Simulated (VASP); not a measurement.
Runs of VASP 6.6.1 on Be. The structure is hexagonal, space group P6_3/mmc (No. 194). The conventional cell has a = 2.265 Å, b = 2.265 Å, c = 3.561 Å, α = 90.00°, β = 90.00°, γ = 120.00°. Be (site symmetry -6m2) has 12 Be at 2.21 to 2.26 Å within 2.9 Å. 

```tsv
k mesh	smearing	gap on the mesh (eV)	pressure (GPa)
16 × 16 × 9	fermi-dirac 1 eV	none	5.8
16 × 16 × 9	methfessel-paxton 0.2 eV	none	0.2
16 × 16 × 9	fermi-dirac 0.6 eV	none	1.8
16 × 16 × 9	methfessel-paxton 1 eV	none	(a)
26 × 26 × 15	fermi-dirac 0.1 eV	none	0.2
```

Alike in all rows: task single point; level r2SCAN; potentials or basis VASP PAW PBE potentials, release 64 (Be); no spin polarisation; cell as given; cutoff (eV) 520.

Question: Estimate the missing entries.

Answer: (a) -0.2.

Caveats: the PAW data sets were made with another functional, which shifts forces and pressure a little; so wide a smearing shifts energies and pressures (at least some runs); the cell stands under pressure (at least some runs).

A gap of «none» marks levels without a gap at the run's occupations.

Time and hardware: 5 timed runs behind this (r2SCAN single point; inputs of 2 atoms) took 26 s to 4.6 min of wall time each (median 57 s), on one MPI rank of Intel Xeon 8481C or Intel Xeon Platinum 8488C (Sapphire Rapids). Launch command: `mpirun -np 1 vasp_std > vasp.out`. The hosts were shared with other jobs.
